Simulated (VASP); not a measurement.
# Te2Mo in VASP: single point with PBEsol+D3(BJ)

Aim: the single point of Te2Mo with PBEsol+D3(BJ).

Everything below comes from runs of VASP 6.6.1. Logs are shortened: lines on timing, memory, paths and dates and some standing lists are left out, and cuts for length are marked.

**1. The cell of the first run**

The cell holds a sheet with vacuum, 3 atoms: a = 3.444 Å, b = 3.444 Å, c = 31.040 Å, α = 90.00°, β = 90.00°, γ = 120.00°.

**2. Single point, PBEsol+D3(BJ)**

INCAR

```
SYSTEM = Te2Mo
ALGO = Normal
DIPOL = 0.5 0.5 0.284
EDIFF = 1E-6
ENCUT = 400
GGA = PS
GGA_COMPAT = .False.
IDIPOL = 3
ISIF = 2
ISMEAR = 0
IVDW = 12
LASPH = .True.
LCHARG = .False.
LDIPOL = .True.
LREAL = .False.
LWAVE = .False.
NBANDS = 20
NELM = 120
NELMDL = -8
PREC = Accurate
SIGMA = 0.03
```

KPOINTS

```
k-points
0
Gamma
  12 12 1
  0 0 0
```

POSCAR

```
Te2Mo
1.0
    3.4439767797      0.0000000000      0.0000000000
   -1.7219883898      2.9825713812      0.0000000000
    0.0000000000      0.0000000000     31.0400000020
Te Mo
2 1
Direct
    0.6666666667      0.3333333333      0.2253270904
    0.6666666667      0.3333333333      0.3423275487
    0.3333333333      0.6666666667      0.2838273196
```

Potentials or basis: VASP PAW PBE potentials, release 64 (Te, Mo_sv).

Run with:

```
$ cat potpaw_PBE.64/Te/POTCAR potpaw_PBE.64/Mo_sv/POTCAR > POTCAR
$ mpirun -np 1 vasp_std > vasp.out
```

OUTCAR:

```text
SYSTEM = Te2Mo
   EDIFF = 1E-6
   ENCUT = 400
   GGA = PS
   ISIF = 2
   ISMEAR = 0
   IVDW = 12
   LASPH = .True.
   LREAL = .False.
   NELM = 120
   NELMDL = -8
   PREC = Accurate
 IVDW          = 12

 ion  position               nearest neighbor table
   1  0.667  0.333  0.225-   3 2.69   3 2.69   3 2.69   2 3.63
   2  0.667  0.333  0.342-   3 2.69   3 2.69   3 2.69   1 3.63
   3  0.333  0.667  0.284-   2 2.69   2 2.69   2 2.69   1 2.69   1 2.69   1 2.69

  LATTYP: Found a hexagonal cell.
 ALAT       =     3.4439767797
 C/A-ratio  =     9.0128366094

  Lattice vectors:

 A1 = (   3.4439767797,   0.0000000000,   0.0000000000)
 A2 = (  -1.7219883898,   2.9825713812,   0.0000000000)
 A3 = (   0.0000000000,   0.0000000000,  31.0400000020)

Analysis of symmetry for initial positions (statically):
=====================================================================
 Subroutine PRICEL returns:
 Original cell was already a primitive cell.

 Routine SETGRP: Setting up the symmetry group for a
 hexagonal supercell.

 Subroutine GETGRP returns: Found 12 space group operations
 (whereof  6 operations were pure point group operations)
 out of a pool of 24 trial point group operations.

The static configuration has the point symmetry C_3v.
 The point group associated with its full space group is D_3h.

Analysis of symmetry for dynamics (positions and initial velocities):
=====================================================================
 Subroutine PRICEL returns:
 Original cell was already a primitive cell.

 Routine SETGRP: Setting up the symmetry group for a
 hexagonal supercell.

 Subroutine GETGRP returns: Found 12 space group operations
 (whereof  6 operations were pure point group operations)
 out of a pool of 24 trial point group operations.

The dynamic configuration has the point symmetry C_3v.
 The point group associated with its full space group is D_3h.

 Subroutine INISYM returns: Found 12 space group operations
 (whereof  6 operations are pure point group operations),
 and found     1 'primitive' translations

----------------------------------------------------------------------------------------

                                     Primitive cell

  volume of cell :     318.8400

  direct lattice vectors                    reciprocal lattice vectors
     3.443976780  0.000000000  0.000000000     0.290362004  0.167640581  0.000000000
    -1.721988390  2.982571381  0.000000000     0.000000000  0.335281163  0.000000000
     0.000000000  0.000000000 31.040000002     0.000000000  0.000000000  0.032216495

  length of vectors
     3.443976780  3.443976780 31.040000002     0.335281163  0.335281163  0.032216495

  position of ions in fractional coordinates (direct lattice)
     0.666666667  0.333333333  0.225327090
     0.666666667  0.333333333  0.342327549
     0.333333333  0.666666667  0.283827320

  ion indices of the primitive-cell ions
   primitive index   ion index
                 1           1
                 2           2
                 3           3

----------------------------------------------------------------------------------------

 KPOINTS: k-points

Automatic generation of k-mesh.
 Grid dimensions read from file:
 generate k-points for:   12   12    1

 Generating k-lattice:

  Cartesian coordinates                     Fractional coordinates (reciprocal lattice)
     0.024196834  0.013970048  0.000000000     0.083333333  0.000000000  0.000000000
     0.000000000  0.027940097  0.000000000     0.000000000  0.083333333  0.000000000
     0.000000000  0.000000000  0.032216495     0.000000000  0.000000000  1.000000000

  Length of vectors
     0.027940097  0.027940097  0.032216495

  Shift w.r.t. Gamma in fractional coordinates (k-lattice)
     0.000000000  0.000000000  0.000000000

 Subroutine IBZKPT returns following result:
 ===========================================

 Found     19 irreducible k-points:

 Following reciprocal coordinates:
            Coordinates               Weight
  0.000000  0.000000  0.000000      1.000000
  0.083333  0.000000  0.000000      6.000000
  0.166667 -0.000000  0.000000      6.000000
  0.250000 -0.000000  0.000000      6.000000
  0.333333 -0.000000  0.000000      6.000000
  0.416667  0.000000  0.000000      6.000000
[... 11 lines left out ...]
  0.333333  0.250000  0.000000     12.000000
  0.333333  0.333333  0.000000      2.000000
   k-points           NKPTS =     19   k-points in BZ     NKDIM =     19   number of bands    NBANDS=     20
   number of dos      NEDOS =    301   number of ions     NIONS =      3
   total plane-waves  NPLWV = 120960
   dimension x,y,z NGX =    24 NGY =   24 NGZ =  210
   dimension x,y,z NGXF=    48 NGYF=   48 NGZF=  420
   ions per type =               2   1
   NGX,Y,Z   is equivalent  to a cutoff of  11.59, 11.59, 11.25 a.u.
   NGXF,Y,Z  is equivalent  to a cutoff of  23.17, 23.17, 22.49 a.u.
 SYSTEM =  Te2Mo
   PREC   = accura    normal or accurate (medium, high low for compatibility)
   ISTART =      0    job   : 0-new  1-cont  2-samecut
   ICHARG =      2    charge: 1-file 2-atom 10-const
   ISPIN  =      1    spin polarized calculation?
   LNONCOLLINEAR =      F non collinear calculations
   LSORBIT =      F    spin-orbit coupling
   LASPH  =      T    aspherical Exc in radial PAW
   ENCUT  =  400.0 eV  29.40 Ry    5.42 a.u.   5.62  5.62 50.62*2*pi/ulx,y,z
   NELM   =    120;   NELMIN=  2; NELMDL= -8     # of ELM steps
   EDIFF  = 0.1E-05   stopping-criterion for ELM
   LREAL  =      F    real-space projection
   EDIFFG = 0.1E-04   stopping-criterion for IOM
   NSW    =      0    number of steps for IOM
   IBRION =     -1    ionic relax: 0-MD 1-quasi-New 2-CG
   NFREE  =      0    steps in history (QN), initial steepest desc. (CG)
   ISIF   =      2    stress and relaxation
   ISYM   =      2    0-nonsym 1-usesym 2-fastsym
   POTIM  = 0.5000    time-step for ionic-motion
   TEBEG  =    0.0;   TEEND  =   0.0 temperature during run
   PSTRESS=    0.0 pullay stress
   NELECT =      26.0000    total number of electrons
   NUPDOWN=      -1.0000    fix difference up-down
   EMIN   =  10.00;   EMAX   =-10.00  energy-range for DOS
   EFERMI =   0.00;   METHOD = LEGACY
   ISMEAR =     0;   SIGMA  =   0.03  broadening in eV -4-tet -1-fermi 0-gaus
   EFERMI_NEDOS =   21; number of points for ismear=-14 and -15
   IALGO  =     38    algorithm
   IMIX   =      4    mixing-type and parameters
     AMIX     =   0.40;   BMIX     =  1.00
     AMIX_MAG =   1.60;   BMIX_MAG =  1.00
  volume/ion in A,a.u.               =     106.28       717.21
  Fermi-wavevector in a.u.,A,eV,Ry     =   0.709918  1.341551  6.857118  0.503984
  Thomas-Fermi vector in A             =   1.796628
   LORBIT       =      0    0 simple, 1 ext, 2 COOP (PROOUT), +10 PAW based schemes
   GGA     = PS    functional components
   LHFCALC =     F    Hartree Fock is set to
   AEXX    =    0.0000 exact exchange contribution
   IVDW    =    12    specifies the selected vdW correction
   LEPSILON=     F    determine dielectric tensor
   LRPA    =     F    only Hartree local field effects (RPA)
 non-spin polarized calculation
 Gauss-broadening in eV      SIGMA  =   0.03
  energy-cutoff  :      400.00
  volume of cell :      318.84
 maximum number of plane-waves:      5843
 NGX is ok and might be reduce to    24

 dipolmoment           0.000000      0.000000     -0.000005 electrons x Angstroem

 number of electron      25.9999999 magnetization

 dipolmoment           0.000000      0.000000      0.000001 electrons x Angstroem

 Free energy of the ion-electron system (eV)
  ---------------------------------------------------
  ext. energy  EPLUGINS =         0.00000000
  ---------------------------------------------------
  free energy    TOTEN  =       -19.59830720 eV

  energy without entropy =      -19.59830720  energy(sigma->0) =      -19.59830720

 E-fermi :  -1.5838     XC(G=0):  -2.7923

 val. band max:       -1.8983813658   @ k =   0.3333   0.3333   0.0000
 cond. band min:      -0.6267301498   @ k =   0.2500   0.1667   0.0000
 fundamental gap:      1.2716512160
 Fermi energy:        -1.5838436730

 k-point     1 :       0.0000    0.0000    0.0000
  band No.  band energies     occupation
      1     -62.3864      2.00000
      2     -36.6356      2.00000
      3     -36.4373      2.00000
      4     -36.4373      2.00000
      5     -14.8418      2.00000
      6     -13.8852      2.00000
[... 12 lines left out ...]
     19       2.6224      0.00000
     20       3.0493      0.00000

 k-point     2 :       0.0833    0.0000    0.0000
  band No.  band energies     occupation
      1     -62.3855      2.00000
      2     -36.6331      2.00000
      3     -36.4486      2.00000
      4     -36.4400      2.00000
      5     -14.7352      2.00000
      6     -13.8101      2.00000
[... 12 lines left out ...]
     19       2.7465      0.00000
     20       3.1700      0.00000

 k-point     3 :       0.1667   -0.0000    0.0000
  band No.  band energies     occupation
      1     -62.3831      2.00000
      2     -36.6263      2.00000
      3     -36.4793      2.00000
      4     -36.4470      2.00000
      5     -14.4243      2.00000
      6     -13.5910      2.00000
[... 12 lines left out ...]
     19       3.1065      0.00000
     20       3.5189      0.00000

 k-point     4 :       0.2500   -0.0000    0.0000
  band No.  band energies     occupation
      1     -62.3797      2.00000
      2     -36.6169      2.00000
      3     -36.5207      2.00000
      4     -36.4567      2.00000
      5     -13.9392      2.00000
      6     -13.2513      2.00000
[... 314 lines left out ...]
 k-point    18 :       0.3333    0.2500    0.0000
  band No.  band energies     occupation
      1     -62.3718      2.00000
      2     -36.5948      2.00000
      3     -36.5744      2.00000
      4     -36.5233      2.00000
      5     -12.2982      2.00000
      6     -12.1294      2.00000
[... 12 lines left out ...]
     19       4.1709      0.00000
     20       5.2534      0.00000

 k-point    19 :       0.3333    0.3333    0.0000
  band No.  band energies     occupation
      1     -62.3713      2.00000
      2     -36.5936      2.00000
      3     -36.5624      2.00000
      4     -36.5422      2.00000
      5     -12.1794      2.00000
      6     -12.0454      2.00000
[... 12 lines left out ...]
     19       3.3580      0.00000
     20       5.4389      0.00000

------------------------ aborting loop because EDIFF is reached ----------------------------------------

 vacuum level on the upper side and lower side of the slab       (xc-potential included)        -0.008        -0.008

 Edisp (eV)   -1.07952

 E8    (eV) :    -0.7642

  FORCE on cell =-STRESS in cart. coord.  units (eV):
  Direction    XX          YY          ZZ          XY          YZ          ZX
  --------------------------------------------------------------------------------------
  -------------------------------------------------------------------------------------
  Total      -0.02700    -0.02700     0.01162    -0.00000    -0.00000    -0.00000
  in kB      -0.13568    -0.13568     0.05838    -0.00000    -0.00000    -0.00000
  external pressure =       -0.07 kB  Pullay stress =        0.00 kB

 VOLUME and BASIS-vectors are now :
 -----------------------------------------------------------------------------
  energy-cutoff  :      400.00
  volume of cell :      318.84
      direct lattice vectors                 reciprocal lattice vectors
     3.443976780  0.000000000  0.000000000     0.290362004  0.167640581  0.000000000
    -1.721988390  2.982571381  0.000000000     0.000000000  0.335281163  0.000000000
     0.000000000  0.000000000 31.040000002     0.000000000  0.000000000  0.032216495

 POSITION                                       TOTAL-FORCE (eV/Angst)
 -----------------------------------------------------------------------------------
      1.72199      0.99419      6.99415        -0.000000     -0.000000     -0.032246
      1.72199      0.99419     10.62585        -0.000000      0.000000      0.032246
     -0.00000      1.98838      8.81000         0.000000      0.000000     -0.000000
 -----------------------------------------------------------------------------------
    total drift:                                0.000000     -0.000000     -0.000035

  FREE ENERGIE OF THE ION-ELECTRON SYSTEM (eV)
  ---------------------------------------------------
  free  energy   TOTEN  =       -20.6778276434 eV

  energy  without entropy=      -20.6778276434  energy(sigma->0) =      -20.67782764

 vacuum level on the upper side and lower side of the slab         2.991         2.991
```

Run time: 2.1 min. Hardware: 1 thread of Intel Xeon (Emerald Rapids), shared host; peak memory 0.38 GiB.

Results:

```
Free energy                : -20.6778 eV
Largest force              : 0.032 eV/Å
Band gap on the k mesh     : 1.27 eV (least direct gap 1.32 eV)
Dispersion energy per atom : -0.360 eV
```

Forces on the atoms (eV/Å):
```
Te   0.000  0.000 -0.032
Te   0.000  0.000  0.032
Mo   0.000  0.000  0.000
```

Levels at points of the mesh, in eV from the valence-band top:
```tsv
k point	band 9	band 10	band 11	band 12	band 13	band 14	band 15	band 16	band 17	band 18
(0.00, 0.00, 0.00)	-1.58	-1.58	-0.76	-0.76	-0.70	3.45	3.45	3.75	3.75	4.28
(0.50, 0.00, 0.00)	-3.43	-2.29	-1.79	-0.82	-0.08	1.65	1.89	3.41	3.91	4.09
```

Caveat: the PAW data sets were made with another functional, which shifts forces and pressure a little; spin-orbit coupling is left out, which moves the levels of the heavy elements.
